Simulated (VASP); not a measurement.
# GaSi2S2 (P4/mmm) in VASP: relaxation of cell and atoms with PBE

Aim: the relaxation of cell and atoms of GaSi2S2 with PBE.

All numbers are computed with VASP 6.6.1; they aren't measurements. Logs are shortened: lines on timing, memory, paths and dates and some standing lists are left out, and cuts for length are marked.

## Step 1: The cell of the first run

The structure is tetragonal, space group P4/mmm (No. 123). Conventional cell: a = 3.918 Å, b = 3.918 Å, c = 6.137 Å, α = 90.00°, β = 90.00°, γ = 90.00°. Ga (site symmetry 4/mmm) has 2 Si at 2.14 Å within 2.8 Å. Within 2.5 Å of Si (site symmetry 4mm) lie 1 Si at 1.87 Å and 1 Ga at 2.14 Å and 4 S at 2.17 Å. S (site symmetry mmm) has 4 Si at 2.17 Å and 4 S at 2.77 Å within 2.9 Å.

The cell was generated, and may not be a known phase.

## Step 2: Relaxation of cell and atoms, PBE

Input file INCAR:

```
  PREC = Accurate
  ENCUT = 500
  EDIFF = 1E-7
  ISMEAR = 0
  SIGMA = 0.2
  LREAL = F
  LASPH = T
  NELM = 120
  ALGO = Normal
  ISIF = 3
  LWAVE = F
  LCHARG = F
  GGA = PE
  IBRION = 2
  NSW = 36
  EDIFFG = -0.08
  GGA_COMPAT = F
  NELMIN = 4
```

Input file KPOINTS:

```
Automatic mesh
0
Gamma
  4 4 3
```

Input file POSCAR:

```
GaSi2S2
1.0
    3.9184635100      0.0000000000      0.0000000000
    0.0000000000      3.9184635100      0.0000000000
    0.0000000000      0.0000000000      6.1373679400
Ga Si S
1 2 2
Direct
    0.5000000000      0.5000000000      0.5000000000
    0.5000000000      0.5000000000      0.8478698700
    0.5000000000      0.5000000000      0.1521301300
    0.0000000000      0.5000000000      0.0000000000
    0.5000000000      0.0000000000      0.0000000000
```

Potentials or basis: VASP PAW PBE potentials, release 64 (Ga_d, Si, S).

On the command line:

```console
cat potpaw_PBE.64/Ga_d/POTCAR potpaw_PBE.64/Si/POTCAR potpaw_PBE.64/S/POTCAR > POTCAR
mpirun -np 1 vasp_std > vasp.out
```

OUTCAR:

```text
PREC = Accurate
   ENCUT = 500
   EDIFF = 1E-7
   ISMEAR = 0
   LREAL = F
   LASPH = T
   NELM = 120
   ISIF = 3
   GGA = PE
   IBRION = 2
   NSW = 36
   EDIFFG = -0.08
   NELMIN = 4

 ion  position               nearest neighbor table
   1  0.500  0.500  0.500-   2 2.14   3 2.14
   2  0.500  0.500  0.848-   3 1.87   1 2.14   4 2.17   5 2.17   5 2.17   4 2.17
   3  0.500  0.500  0.152-   2 1.87   1 2.14   4 2.17   5 2.17   5 2.17   4 2.17
   4  0.000  0.500  0.000-   2 2.17   3 2.17   2 2.17   3 2.17   5 2.77   5 2.77   5 2.77   5 2.77

   5  0.500  0.000  0.000-   2 2.17   3 2.17   2 2.17   3 2.17   4 2.77   4 2.77   4 2.77   4 2.77

  LATTYP: Found a simple tetragonal cell.
 ALAT       =     3.9184635100
 C/A-ratio  =     1.5662690043

  Lattice vectors:

 A1 = (   3.9184635100,   0.0000000000,   0.0000000000)
 A2 = (   0.0000000000,   3.9184635100,   0.0000000000)
 A3 = (   0.0000000000,   0.0000000000,   6.1373679400)

Analysis of symmetry for initial positions (statically):
=====================================================================
 Subroutine PRICEL returns:
 Original cell was already a primitive cell.

 Routine SETGRP: Setting up the symmetry group for a
 simple tetragonal supercell.

 Subroutine GETGRP returns: Found 16 space group operations
 (whereof 16 operations were pure point group operations)
 out of a pool of 16 trial point group operations.

The static configuration has the point symmetry D_4h.

Analysis of symmetry for dynamics (positions and initial velocities):
=====================================================================
 Subroutine PRICEL returns:
 Original cell was already a primitive cell.

 Routine SETGRP: Setting up the symmetry group for a
 simple tetragonal supercell.

 Subroutine GETGRP returns: Found 16 space group operations
 (whereof 16 operations were pure point group operations)
 out of a pool of 16 trial point group operations.

The dynamic configuration has the point symmetry D_4h.

 Subroutine INISYM returns: Found 16 space group operations
 (whereof 16 operations are pure point group operations),
 and found     1 'primitive' translations

----------------------------------------------------------------------------------------

                                     Primitive cell

  volume of cell :      94.2353

  direct lattice vectors                    reciprocal lattice vectors
     3.918463510  0.000000000  0.000000000     0.255202070  0.000000000  0.000000000
     0.000000000  3.918463510  0.000000000     0.000000000  0.255202070  0.000000000
     0.000000000  0.000000000  6.137367940     0.000000000  0.000000000  0.162936296

  length of vectors
     3.918463510  3.918463510  6.137367940     0.255202070  0.255202070  0.162936296

  position of ions in fractional coordinates (direct lattice)
     0.500000000  0.500000000  0.500000000
     0.500000000  0.500000000  0.847869870
     0.500000000  0.500000000  0.152130130
     0.000000000  0.500000000  0.000000000
     0.500000000  0.000000000  0.000000000

  ion indices of the primitive-cell ions
   primitive index   ion index
                 1           1
                 2           2
                 3           3
                 4           4
                 5           5

----------------------------------------------------------------------------------------

 KPOINTS: Automatic mesh

Automatic generation of k-mesh.
 Grid dimensions read from file:
 generate k-points for:    4    4    3

 Generating k-lattice:

  Cartesian coordinates                     Fractional coordinates (reciprocal lattice)
     0.063800518  0.000000000  0.000000000     0.250000000  0.000000000  0.000000000
     0.000000000  0.063800518  0.000000000     0.000000000  0.250000000  0.000000000
     0.000000000  0.000000000  0.054312099     0.000000000  0.000000000  0.333333333

  Length of vectors
     0.063800518  0.063800518  0.054312099

  Shift w.r.t. Gamma in fractional coordinates (k-lattice)
     0.000000000  0.000000000  0.000000000

 Subroutine IBZKPT returns following result:
 ===========================================

 Found     12 irreducible k-points:

 Following reciprocal coordinates:
            Coordinates               Weight
  0.000000  0.000000  0.000000      1.000000
  0.250000  0.000000  0.000000      4.000000
  0.500000  0.000000  0.000000      2.000000
  0.250000  0.250000  0.000000      4.000000
  0.500000  0.250000  0.000000      4.000000
  0.500000  0.500000  0.000000      1.000000
  0.000000  0.000000  0.333333      2.000000
  0.250000  0.000000  0.333333      8.000000
  0.500000  0.000000  0.333333      4.000000
  0.250000  0.250000  0.333333      8.000000
  0.500000  0.250000  0.333333      8.000000
  0.500000  0.500000  0.333333      2.000000
   k-points           NKPTS =     12   k-points in BZ     NKDIM =     12   number of bands    NBANDS=     20
   number of dos      NEDOS =    301   number of ions     NIONS =      5
   total plane-waves  NPLWV =  43200
   dimension x,y,z NGX =    30 NGY =   30 NGZ =   48
   dimension x,y,z NGXF=    60 NGYF=   60 NGZF=   96
   ions per type =               1   2   2
   NGX,Y,Z   is equivalent  to a cutoff of  12.73, 12.73, 13.00 a.u.
   NGXF,Y,Z  is equivalent  to a cutoff of  25.46, 25.46, 26.00 a.u.
 SYSTEM =  unknown system
   PREC   = accura    normal or accurate (medium, high low for compatibility)
   ISTART =      0    job   : 0-new  1-cont  2-samecut
   ICHARG =      2    charge: 1-file 2-atom 10-const
   ISPIN  =      1    spin polarized calculation?
   LNONCOLLINEAR =      F non collinear calculations
   LSORBIT =      F    spin-orbit coupling
   LASPH  =      T    aspherical Exc in radial PAW
   ENCUT  =  500.0 eV  36.75 Ry    6.06 a.u.   7.14  7.14 11.19*2*pi/ulx,y,z
   NELM   =    120;   NELMIN=  4; NELMDL= -5     # of ELM steps
   EDIFF  = 0.1E-06   stopping-criterion for ELM
   LREAL  =      F    real-space projection
   EDIFFG = -.8E-01   stopping-criterion for IOM
   NSW    =     36    number of steps for IOM
   IBRION =      2    ionic relax: 0-MD 1-quasi-New 2-CG
   NFREE  =      1    steps in history (QN), initial steepest desc. (CG)
   ISIF   =      3    stress and relaxation
   ISYM   =      2    0-nonsym 1-usesym 2-fastsym
   POTIM  = 0.5000    time-step for ionic-motion
   TEBEG  =    0.0;   TEEND  =   0.0 temperature during run
   PSTRESS=    0.0 pullay stress
   NELECT =      33.0000    total number of electrons
   NUPDOWN=      -1.0000    fix difference up-down
   EMIN   =  10.00;   EMAX   =-10.00  energy-range for DOS
   EFERMI =   0.00;   METHOD = LEGACY
   ISMEAR =     0;   SIGMA  =   0.20  broadening in eV -4-tet -1-fermi 0-gaus
   EFERMI_NEDOS =   21; number of points for ismear=-14 and -15
   IALGO  =     38    algorithm
   IMIX   =      4    mixing-type and parameters
     AMIX     =   0.40;   BMIX     =  1.00
     AMIX_MAG =   1.60;   BMIX_MAG =  1.00
  volume/ion in A,a.u.               =      18.85       127.19
  Fermi-wavevector in a.u.,A,eV,Ry     =   1.153918  2.180589 18.116516  1.331526
  Thomas-Fermi vector in A             =   2.290558
   LORBIT       =      0    0 simple, 1 ext, 2 COOP (PROOUT), +10 PAW based schemes
   GGA     = PE    functional components
   LHFCALC =     F    Hartree Fock is set to
   AEXX    =    0.0000 exact exchange contribution
   IVDW    =     0    specifies the selected vdW correction
   LEPSILON=     F    determine dielectric tensor
   LRPA    =     F    only Hartree local field effects (RPA)
 conjugate gradient relaxation of ions
 non-spin polarized calculation
 Gauss-broadening in eV      SIGMA  =   0.20
  energy-cutoff  :      500.00
  volume of cell :       94.24
 maximum number of plane-waves:      2416
 NGX is ok and might be reduce to    30

--------------------------------------- Ionic step        1  -------------------------------------------

 number of electron      32.9999991 magnetization

 Free energy of the ion-electron system (eV)
  ---------------------------------------------------
  ext. energy  EPLUGINS =         0.00000000
  ---------------------------------------------------
  free energy    TOTEN  =       -14.17903196 eV

  energy without entropy =      -14.06826387  energy(sigma->0) =      -14.12364791

 E-fermi :   6.0013     XC(G=0):  -9.5482

 val. band max:        5.9805174568   @ k =   0.2500   0.2500   0.3333
 cond. band min:       6.1219475785   @ k =   0.2500   0.2500   0.0000
 fundamental gap:      0.1414301216
 Fermi energy:         6.0012537025

 k-point     1 :       0.0000    0.0000    0.0000
  band No.  band energies     occupation
      1     -12.6798      2.00000
      2      -9.5182      2.00000
      3      -9.2774      2.00000
      4      -9.2774      2.00000
      5      -9.2327      2.00000
      6      -9.2091      2.00000
[... 12 lines left out ...]
     19       8.1644      0.00000
[... 362 lines left out ...]
  FREE ENERGIE OF THE ION-ELECTRON SYSTEM (eV)
  ---------------------------------------------------
  free  energy   TOTEN  =       -16.1293975329 eV

  energy  without entropy=      -15.9964896377  energy(sigma->0) =      -16.06294359

[... ionic steps 4 to 14 ...]

--------------------------------------- Ionic step       15  -------------------------------------------

 number of electron      33.0000001 magnetization

------------------------ aborting loop because EDIFF is reached ----------------------------------------

  FORCE on cell =-STRESS in cart. coord.  units (eV):
  Direction    XX          YY          ZZ          XY          YZ          ZX
  --------------------------------------------------------------------------------------
  -------------------------------------------------------------------------------------
  Total        0.0717754      0.0717754      0.4948919      0.0000000      0.0000000      0.0000000
  in kB        0.7207465      0.7207465      4.9695557      0.0000000      0.0000000      0.0000000
  external PRESSURE =       2.1370162 kB  Pullay stress =       0.0000000 kB
[... 63 lines left out ...]
  energy  without entropy=      -18.8606171372  energy(sigma->0) =      -18.89613444

--------------------------------------- Ionic step       17  -------------------------------------------

 number of electron      32.9999994 magnetization

 Free energy of the ion-electron system (eV)
  ---------------------------------------------------
  ext. energy  EPLUGINS =         0.00000000
  ---------------------------------------------------
  free energy    TOTEN  =       -18.93288788 eV

  energy without entropy =      -18.86279176  energy(sigma->0) =      -18.89783982

 E-fermi :   1.9771     XC(G=0):  -7.3714

 val. band max:        1.7996114517   @ k =   0.5000   0.0000   0.3333
 cond. band min:       1.9985860486   @ k =   0.2500   0.2500   0.0000
 fundamental gap:      0.1989745969
 Fermi energy:         1.9770662236

 k-point     1 :       0.0000    0.0000    0.0000
  band No.  band energies     occupation
      1     -13.4331      2.00000
      2     -13.4263      2.00000
      3     -13.3657      2.00000
      4     -13.3657      2.00000
      5     -13.3614      2.00000
      6     -12.9234      2.00000
[... 12 lines left out ...]
     19       2.9023      0.00000
[... 284 lines left out ...]
  FREE ENERGIE OF THE ION-ELECTRON SYSTEM (eV)
  ---------------------------------------------------
  free  energy   TOTEN  =       -18.9328878840 eV

  energy  without entropy=      -18.8627917569  energy(sigma->0) =      -18.89783982

 reached required accuracy - stopping structural energy minimisation
```

Wall time 4.5 min (1 thread of Intel Xeon (Emerald Rapids), shared host); peak memory 0.21 GiB.

Results:

- Free energy: -18.9329 eV
- Relaxed volume: 32.05 Å³/atom
- Relaxed cell: a = 4.411 Å, b = 4.411 Å, c = 8.236 Å, α = 90.00°, β = 90.00°, γ = 90.00°
- Space group after relaxing (to 0.1 Å): P4/mmm (No. 123)
- Energy gained by relaxing: 950.8 meV/atom
- Ionic steps: 17
- Pressure after relaxing: 0.0 GPa
- Largest force after relaxing: 0.018 eV/Å
- Band gap on the k mesh: zero (an odd number of electrons rules out a gap without spin polarisation)

Forces on the atoms (eV/Å):
```
Ga   0.000  0.000  0.000
Si   0.000  0.000  0.018
Si   0.000  0.000 -0.018
S    0.000  0.000  0.000
S    0.000  0.000  0.000
```

Step by step:
```
step  energy change (eV)  largest force (eV/Å)  pressure (GPa)  volume (Å³)
   1              0.0000               10.7052           40.53        94.24
   2             -1.0995                3.7866           -4.09       173.55
   3             -1.9504                3.8502           -3.44       158.78
   4             -2.5530                3.7256           -2.85       148.09
   5             -3.5102                3.2613            5.01       119.32
   6             -4.1442                1.2518           -0.01       134.68
   7             -4.1601                1.2337           -0.06       136.37
   8             -4.2003                1.3287            0.12       139.79
   9             -4.3141                1.4553           -0.26       146.76
  10             -4.4357                1.5997           -1.76       161.25
  11             -4.7463                0.1488            0.71       156.72
  12             -4.7477                0.0463            0.52       156.97
  13             -4.7476                0.0204            0.58       156.88
  14             -4.7527                0.1292            0.22       159.52
  15             -4.7527                0.1308            0.21       159.55
  16             -4.7526                0.1675           -0.21       160.96
  17             -4.7539                0.0182            0.01       160.24
```

Final structure:
```cif
data_structure
_symmetry_space_group_name_H-M 'P 1'
_symmetry_Int_Tables_number 1
_cell_length_a 4.4109
_cell_length_b 4.4109
_cell_length_c 8.2358
_cell_angle_alpha 90.000
_cell_angle_beta 90.000
_cell_angle_gamma 90.000
_cell_volume 160.24
loop_
_atom_site_label
_atom_site_type_symbol
_atom_site_fract_x
_atom_site_fract_y
_atom_site_fract_z
_atom_site_occupancy
Ga1 Ga 0.50000 0.50000 0.50000 1
Si1 Si 0.50000 0.50000 0.85880 1
Si2 Si 0.50000 0.50000 0.14120 1
S1 S 0.00000 0.50000 0.00000 1
S2 S 0.50000 0.00000 0.00000 1
```

Caveat: the k points lie up to 0.36 Å⁻¹ apart in the final cell, too coarse for converged energies and pressures of a metal; the volume moved by over 15 % at a fixed basis, so the end points are rough; an odd number of electrons without spin polarisation forces a metal; a magnetic or distorted state may lie lower.

The gap in the log of VASP goes by the Fermi energy; the results here count the filled bands.